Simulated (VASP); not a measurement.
# ZrB: elastic constants with PBE

ZrB:

```
CELL_PARAMETERS angstrom
0.00000 2.32500 2.32500
2.32500 0.00000 2.32500
2.32500 2.32500 0.00000
ATOMIC_POSITIONS crystal
Zr 0.00000 0.00000 0.00000
B 0.50000 0.50000 0.50000
```

| Property | Result |
| --- | --- |
| Program | VASP 6.6.1 |
| Task | elastic constants |
| Functional | PBE |
| Potentials or basis | VASP PAW PBE potentials, release 64 (Zr_sv, B) |
| Cutoff | 600 eV |
| k mesh | 7 × 7 × 7 |
| Occupations | fermi-dirac, width 0.05 eV |
| Spin | no spin polarisation |
| Dipole correction | no |
| Ions in elastic constants | relaxed |
| Further INCAR settings | ALGO = Normal; EDIFF = 1e-08; NBANDS = 14; IBRION = 6; POTIM = 0.015; NSW = 1; ISIF = 3 |

```json
{
  "Elastic constants C11, C12, C44": "612, 119, 15 GPa",
  "Voigt bulk modulus": "283 GPa",
  "Highest phonon frequency at Γ": "516 cm⁻¹"
}
```

Phonon frequencies in cm⁻¹ (negative: imaginary):
```tsv
q point	frequencies
(0.000, 0.000, 0.000)	0 0 0 516 516 516
```

Elastic tensor in Voigt notation (GPa, in the Cartesian axes of the cell as first typed):
```
612 119 119   0   0   0
119 612 119   0   0   0
119 119 612   0   0   0
  0   0   0  15   0   0
  0   0   0   0  15   0
  0   0   0   0   0  15
```

Clamped-ion elastic tensor (GPa):
```
612 119 119   0   0   0
119 612 119   0   0   0
119 119 612   0   0   0
  0   0   0  15   0   0
  0   0   0   0  15   0
  0   0   0   0   0  15
```

It took 5 min on 1 thread of Intel(R) Xeon(R) Platinum 8259CL CPU @ 2.50GHz (Skylake/Cascade Lake) (shared host), peak memory 0.22 GiB.

Note on the elastic constants: the cell is under a pressure of 34.8 GPa, the mean of the first three numbers on the first "in kB" line of OUTCAR. VASP's IBRION = 6 tables leave the pressure out of the nine constants of the upper-left block (C11, C12, …, C33). This is a convention, and it matters only for a stressed cell: the moduli and the test of stability need the slopes of stress against strain, which include it. So 34.8 GPa was added to those nine, and the others, such as C44, are unchanged. That makes C11 612 GPa in place of 577, and the Voigt bulk modulus 283 GPa in place of 248.

Caveat: the cell is under stress, which shifts elastic constants.
